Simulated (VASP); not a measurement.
# Na6BiP (Fm-3m) in VASP: single point with PBE

Aim: the single point of Na6BiP with PBE.

Program: VASP 6.6.1. These are calculated values, not measurements. Logs are shortened: lines on timing, memory, paths and dates and some standing lists are left out, and cuts for length are marked.

### 1 The cell of the first run

Symmetry: Fm-3m, No. 225, cubic system. Conventional cell: a = 11.609 Å, b = 11.609 Å, c = 11.609 Å, α = 90.00°, β = 90.00°, γ = 90.00°. Na (site symmetry 4mm) has 1 P at 2.74 Å and 1 Bi at 3.07 Å within 3.6 Å. Bi (site symmetry m-3m) has 6 Na at 3.07 Å within 4.0 Å. P (site symmetry m-3m) has 6 Na at 2.74 Å within 3.6 Å.

The cell was generated, and may not be a known phase.

### 2 Single point, PBE

INCAR reads:

```
PREC = Accurate
ENCUT = 520
EDIFF = 1E-6
ISMEAR = 0
SIGMA = 0.02
LREAL = False
LASPH = True
NELM = 100
ALGO = Normal
ISIF = 2
LWAVE = False
LCHARG = True
GGA = PE
LELF = True
LVHAR = True
NBANDS = 41
```

KPOINTS reads:

```
regular mesh
0
Gamma
  6 6 6
```

POSCAR reads:

```
Na6BiP
1.0
    0.0000000000      5.8046584732      5.8046584732
    5.8046584732      0.0000000000      5.8046584732
    5.8046584732      5.8046584732      0.0000000000
Na Bi P
6 1 1
Direct
    0.7640216637      0.7640216637      0.2359783363
    0.2359783363      0.2359783363      0.7640216637
    0.7640216637      0.2359783363      0.7640216637
    0.7640216637      0.2359783363      0.2359783363
    0.2359783363      0.7640216637      0.7640216637
    0.2359783363      0.7640216637      0.2359783363
    0.5000000000      0.5000000000      0.5000000000
    0.0000000000      0.0000000000      0.0000000000
```

Potentials or basis: VASP PAW PBE potentials, release 64 (Na_pv, Bi_d, P).

Launch:

```
cat potpaw_PBE.64/Na_pv/POTCAR potpaw_PBE.64/Bi_d/POTCAR potpaw_PBE.64/P/POTCAR > POTCAR
mpirun -np 1 vasp_std > vasp.out
```

OUTCAR:

```text
PREC = Accurate
   ENCUT = 520
   EDIFF = 1E-6
   ISMEAR = 0
   LREAL = False
   LASPH = True
   NELM = 100
   ISIF = 2
   GGA = PE

 ion  position               nearest neighbor table
   1  0.764  0.764  0.236-   8 2.74   7 3.07
   2  0.236  0.236  0.764-   8 2.74   7 3.07
   3  0.764  0.236  0.764-   8 2.74   7 3.07
   4  0.764  0.236  0.236-   8 2.74   7 3.07
   5  0.236  0.764  0.764-   8 2.74   7 3.07
   6  0.236  0.764  0.236-   8 2.74   7 3.07
   7  0.500  0.500  0.500-   1 3.07   2 3.07   3 3.07   4 3.07   5 3.07   6 3.07
   8  0.000  0.000  0.000-   1 2.74   2 2.74   3 2.74   4 2.74   5 2.74   6 2.74

  LATTYP: Found a face centered cubic cell.
 ALAT       =    11.6093169464

  Lattice vectors:

 A1 = (   0.0000000000,   5.8046584732,   5.8046584732)
 A2 = (   5.8046584732,   0.0000000000,   5.8046584732)
 A3 = (   5.8046584732,   5.8046584732,   0.0000000000)

Analysis of symmetry for initial positions (statically):
=====================================================================
 Subroutine PRICEL returns:
 Original cell was already a primitive cell.

 Routine SETGRP: Setting up the symmetry group for a
 face centered cubic supercell.

 Subroutine GETGRP returns: Found 48 space group operations
 (whereof 48 operations were pure point group operations)
 out of a pool of 48 trial point group operations.

The static configuration has the point symmetry O_h .

Analysis of symmetry for dynamics (positions and initial velocities):
=====================================================================
 Subroutine PRICEL returns:
 Original cell was already a primitive cell.

 Routine SETGRP: Setting up the symmetry group for a
 face centered cubic supercell.

 Subroutine GETGRP returns: Found 48 space group operations
 (whereof 48 operations were pure point group operations)
 out of a pool of 48 trial point group operations.

The dynamic configuration has the point symmetry O_h .

 Subroutine INISYM returns: Found 48 space group operations
 (whereof 48 operations are pure point group operations),
 and found     1 'primitive' translations

----------------------------------------------------------------------------------------

                                     Primitive cell

  volume of cell :     391.1650

  direct lattice vectors                    reciprocal lattice vectors
     0.000000000  5.804658473  5.804658473    -0.086137712  0.086137712  0.086137712
     5.804658473  0.000000000  5.804658473     0.086137712 -0.086137712  0.086137712
     5.804658473  5.804658473  0.000000000     0.086137712  0.086137712 -0.086137712

  length of vectors
     8.209026738  8.209026738  8.209026738     0.149194894  0.149194894  0.149194894

  position of ions in fractional coordinates (direct lattice)
     0.764021664  0.764021664  0.235978336
     0.235978336  0.235978336  0.764021664
     0.764021664  0.235978336  0.764021664
     0.764021664  0.235978336  0.235978336
     0.235978336  0.764021664  0.764021664
     0.235978336  0.764021664  0.235978336
     0.500000000  0.500000000  0.500000000
     0.000000000  0.000000000  0.000000000

  ion indices of the primitive-cell ions
   primitive index   ion index
                 1           1
                 2           2
                 3           3
                 4           4
                 5           5
                 6           6
                 7           7
                 8           8

----------------------------------------------------------------------------------------

 KPOINTS: regular mesh

Automatic generation of k-mesh.
 Grid dimensions read from file:
 generate k-points for:    6    6    6

 Generating k-lattice:

  Cartesian coordinates                     Fractional coordinates (reciprocal lattice)
    -0.014356285  0.014356285  0.014356285     0.166666667  0.000000000  0.000000000
     0.014356285 -0.014356285  0.014356285     0.000000000  0.166666667  0.000000000
     0.014356285  0.014356285 -0.014356285     0.000000000  0.000000000  0.166666667

  Length of vectors
     0.024865816  0.024865816  0.024865816

  Shift w.r.t. Gamma in fractional coordinates (k-lattice)
     0.000000000  0.000000000  0.000000000

 Subroutine IBZKPT returns following result:
 ===========================================

 Found     16 irreducible k-points:

 Following reciprocal coordinates:
            Coordinates               Weight
  0.000000  0.000000  0.000000      1.000000
  0.166667  0.000000  0.000000      8.000000
  0.333333  0.000000  0.000000      8.000000
  0.500000  0.000000  0.000000      4.000000
  0.166667  0.166667  0.000000      6.000000
  0.333333  0.166667  0.000000     24.000000
[... 8 lines left out ...]
 -0.333333  0.333333  0.166667     24.000000
 -0.333333  0.500000  0.166667     12.000000
   k-points           NKPTS =     16   k-points in BZ     NKDIM =     16   number of bands    NBANDS=     41
   number of dos      NEDOS =    301   number of ions     NIONS =      8
   total plane-waves  NPLWV = 262144
   dimension x,y,z NGX =    64 NGY =   64 NGZ =   64
   dimension x,y,z NGXF=   128 NGYF=  128 NGZF=  128
   ions per type =               6   1   1
   NGX,Y,Z   is equivalent  to a cutoff of  12.96, 12.96, 12.96 a.u.
   NGXF,Y,Z  is equivalent  to a cutoff of  25.92, 25.92, 25.92 a.u.
 SYSTEM =  unknown system
   PREC   = accura    normal or accurate (medium, high low for compatibility)
   ISTART =      0    job   : 0-new  1-cont  2-samecut
   ICHARG =      2    charge: 1-file 2-atom 10-const
   ISPIN  =      1    spin polarized calculation?
   LNONCOLLINEAR =      F non collinear calculations
   LSORBIT =      F    spin-orbit coupling
   LASPH  =      T    aspherical Exc in radial PAW
   ENCUT  =  520.0 eV  38.22 Ry    6.18 a.u.  15.26 15.26 15.26*2*pi/ulx,y,z
   NELM   =    100;   NELMIN=  2; NELMDL= -5     # of ELM steps
   EDIFF  = 0.1E-05   stopping-criterion for ELM
   LREAL  =      F    real-space projection
   EDIFFG = 0.1E-04   stopping-criterion for IOM
   NSW    =      0    number of steps for IOM
   IBRION =     -1    ionic relax: 0-MD 1-quasi-New 2-CG
   NFREE  =      0    steps in history (QN), initial steepest desc. (CG)
   ISIF   =      2    stress and relaxation
   ISYM   =      2    0-nonsym 1-usesym 2-fastsym
   POTIM  = 0.5000    time-step for ionic-motion
   TEBEG  =    0.0;   TEEND  =   0.0 temperature during run
   PSTRESS=    0.0 pullay stress
   NELECT =      62.0000    total number of electrons
   NUPDOWN=      -1.0000    fix difference up-down
   EMIN   =  10.00;   EMAX   =-10.00  energy-range for DOS
   EFERMI =   0.00;   METHOD = LEGACY
   ISMEAR =     0;   SIGMA  =   0.02  broadening in eV -4-tet -1-fermi 0-gaus
   EFERMI_NEDOS =   21; number of points for ismear=-14 and -15
   IALGO  =     38    algorithm
   IMIX   =      4    mixing-type and parameters
     AMIX     =   0.40;   BMIX     =  1.00
     AMIX_MAG =   1.60;   BMIX_MAG =  1.00
  volume/ion in A,a.u.               =      48.90       329.96
  Fermi-wavevector in a.u.,A,eV,Ry     =   0.885969  1.674239 10.679781  0.784942
  Thomas-Fermi vector in A             =   2.007073
   LORBIT       =      0    0 simple, 1 ext, 2 COOP (PROOUT), +10 PAW based schemes
   GGA     = PE    functional components
   LHFCALC =     F    Hartree Fock is set to
   AEXX    =    0.0000 exact exchange contribution
   IVDW    =     0    specifies the selected vdW correction
   LEPSILON=     F    determine dielectric tensor
   LRPA    =     F    only Hartree local field effects (RPA)
 non-spin polarized calculation
 Gauss-broadening in eV      SIGMA  =   0.02
  energy-cutoff  :      520.00
  volume of cell :      391.17
 maximum number of plane-waves:     10548
 NGX is ok and might be reduce to    64

 number of electron      61.9999986 magnetization

 Free energy of the ion-electron system (eV)
  ---------------------------------------------------
  ext. energy  EPLUGINS =         0.00000000
  ---------------------------------------------------
  free energy    TOTEN  =       -18.95694380 eV

  energy without entropy =      -18.95694380  energy(sigma->0) =      -18.95694380

 E-fermi :  -0.5757     XC(G=0):  -5.5137

 val. band max:       -0.7296909299   @ k =   0.5000   0.5000   0.0000
 cond. band min:      -0.3420602787   @ k =   0.0000   0.0000   0.0000
 fundamental gap:      0.3876306512
 Fermi energy:        -0.5757361522

 k-point     1 :       0.0000    0.0000    0.0000
  band No.  band energies     occupation
      1     -24.4813      2.00000
      2     -24.4813      2.00000
      3     -24.4813      2.00000
      4     -24.4777      2.00000
      5     -24.4777      2.00000
      6     -24.4777      2.00000
[... 33 lines left out ...]
     40       4.4203      0.00000
     41       4.4205      0.00000

 k-point     2 :       0.1667    0.0000    0.0000
  band No.  band energies     occupation
      1     -24.4811      2.00000
      2     -24.4810      2.00000
      3     -24.4810      2.00000
      4     -24.4779      2.00000
      5     -24.4776      2.00000
      6     -24.4776      2.00000
[... 33 lines left out ...]
     40       4.4297      0.00000
     41       4.4323      0.00000

 k-point     3 :       0.3333    0.0000    0.0000
  band No.  band energies     occupation
      1     -24.4806      2.00000
      2     -24.4804      2.00000
      3     -24.4804      2.00000
      4     -24.4783      2.00000
      5     -24.4776      2.00000
      6     -24.4776      2.00000
[... 523 lines left out ...]
      2     -24.4803      2.00000
      3     -24.4794      2.00000
      4     -24.4779      2.00000
      5     -24.4774      2.00000
      6     -24.4773      2.00000
[... 33 lines left out ...]
     40       4.0234      0.00000
     41       4.1196      0.00000

 k-point    16 :      -0.3333    0.5000    0.1667
  band No.  band energies     occupation
      1     -24.4808      2.00000
      2     -24.4798      2.00000
      3     -24.4791      2.00000
      4     -24.4775      2.00000
      5     -24.4773      2.00000
      6     -24.4773      2.00000
[... 33 lines left out ...]
     40       3.8854      0.00000
     41       3.9363      0.00000

------------------------ aborting loop because EDIFF is reached ----------------------------------------

  FORCE on cell =-STRESS in cart. coord.  units (eV):
  Direction    XX          YY          ZZ          XY          YZ          ZX
  --------------------------------------------------------------------------------------
  -------------------------------------------------------------------------------------
  Total        0.0520580      0.0520580      0.0520580     -0.0000000     -0.0000000      0.0000000
  in kB        0.2132248      0.2132248      0.2132248     -0.0000000     -0.0000000      0.0000000
  external PRESSURE =       0.2132248 kB  Pullay stress =       0.0000000 kB

 VOLUME and BASIS-vectors are now :
 -----------------------------------------------------------------------------
  energy-cutoff  :      520.00
  volume of cell :      391.17
      direct lattice vectors                 reciprocal lattice vectors
     0.000000000  5.804658473  5.804658473    -0.086137712  0.086137712  0.086137712
     5.804658473  0.000000000  5.804658473     0.086137712 -0.086137712  0.086137712
     5.804658473  5.804658473  0.000000000     0.086137712  0.086137712 -0.086137712

 POSITION                                       TOTAL-FORCE (eV/Angst)
 -----------------------------------------------------------------------------------
      5.80466      5.80466      8.86977         0.000000      0.000000     -0.012227
      5.80466      5.80466      2.73955         0.000000      0.000000      0.012227
      5.80466      8.86977      5.80466         0.000000     -0.012227     -0.000000
      2.73955      5.80466      5.80466         0.012227      0.000000     -0.000000
      8.86977      5.80466      5.80466        -0.012227      0.000000     -0.000000
      5.80466      2.73955      5.80466         0.000000      0.012227     -0.000000
      5.80466      5.80466      5.80466        -0.000000     -0.000000     -0.000000
      0.00000      0.00000      0.00000         0.000000      0.000000     -0.000000
 -----------------------------------------------------------------------------------
    total drift:                                0.000000      0.000000      0.000000

  FREE ENERGIE OF THE ION-ELECTRON SYSTEM (eV)
  ---------------------------------------------------
  free  energy   TOTEN  =       -18.9569438035 eV

  energy  without entropy=      -18.9569438035  energy(sigma->0) =      -18.95694380
```

Run time: 6.2 min. Hardware: 1 thread of Intel Xeon Platinum 8488C (Sapphire Rapids), shared host; peak memory 0.7 GiB.

What came out:

* Free energy: -18.9569 eV
* Pressure: 0.0 GPa
* Largest force: 0.012 eV/Å
* Band gap on the k mesh: 0.39 eV (least direct gap 0.54 eV)

Forces on the atoms (eV/Å):
```
Na   0.000  0.000 -0.012
Na   0.000  0.000  0.012
Na   0.000 -0.012  0.000
Na   0.012  0.000  0.000
Na  -0.012  0.000  0.000
Na   0.000  0.012  0.000
Bi   0.000  0.000  0.000
P    0.000  0.000  0.000
```

Levels at points of the mesh, in eV from the valence-band top:
```csv
k point,band 28,band 29,band 30,band 31,band 32,band 33,band 34,band 35
"(0.00, 0.00, 0.00)",-0.76,-0.15,-0.15,-0.15,0.39,2.43,2.43,2.43
"(0.50, 0.00, 0.00)",-0.62,-0.62,-0.43,-0.43,1.86,2.28,3.20,3.20
"(0.50, 0.50, 0.00)",-0.95,-0.07,-0.07,0.00,1.58,1.83,2.86,3.17
```

Caveat: spin-orbit coupling is left out, which moves the levels of the heavy elements. A k mesh can miss the band edges.
